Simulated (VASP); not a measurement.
**RbTl2N: single point with PBE**

RbTl2N:

```
Rb Tl N
1.0
     3.14006   -3.28800    0.00000
     3.14006    3.28800    0.00000
     0.00000    0.00000    7.14322
Rb Tl N
1 2 1
Cartesian
  0.0000 0.0000 0.0000
  3.1401 0.0000 5.0096
  3.1401 0.0000 2.1336
  3.1401 0.0000 0.0000
```

The cell was generated, and may not be a known phase.

```
Program                : VASP 6.6.1
Task                   : single point
Functional             : PBE
Potentials or basis    : VASP PAW PBE potentials, release 64 (Rb_sv, Tl_d, N)
Cutoff                 : 600 eV
k mesh                 : 3 × 3 × 2
Occupations            : gaussian, width 0.15 eV
Spin                   : no spin polarisation
Dipole correction      : no
Further INCAR settings : ALGO = Normal; EDIFF = 1e-06; NBANDS = 28
```

The pressure is 0.3 GPa and the largest force is 0.018 eV/Å. The band gap on the k mesh is zero (bands 20 and 21 overlap by 1.10 eV).

Forces on the atoms (eV/Å):
```
Rb   0.000  0.000  0.000
Tl   0.000  0.000 -0.018
Tl   0.000  0.000  0.018
N    0.000  0.000  0.000
```

Stress tensor (GPa, compression positive):
```
 0.76  0.00  0.00
 0.00 -0.02  0.00
 0.00  0.00  0.14
```

Levels at points of the mesh, in eV from the Fermi level:
| k point | band 15 | band 16 | band 17 | band 18 | band 19 | band 20 | band 21 | band 22 | band 23 | band 24 |
| --- | --- | --- | --- | --- | --- | --- | --- | --- | --- | --- |
| (0.00, 0.00, 0.00) | -10.97 | -6.72 | -6.47 | -1.47 | -1.43 | 0.78 | 2.02 | 2.86 | 2.99 | 3.28 |
| (0.00, 0.00, 0.50) | -10.50 | -7.55 | -3.52 | -2.92 | -1.34 | -1.29 | 1.83 | 2.04 | 3.68 | 3.75 |

Wall time 38 s on 1 thread of Intel Xeon 8481C, on a shared host, peak memory 0.28 GiB.

Caveat: the k points lie up to 0.46 Å⁻¹ apart, too coarse for converged energies and pressures of a metal; spin-orbit coupling is left out, which moves the levels of the heavy elements.
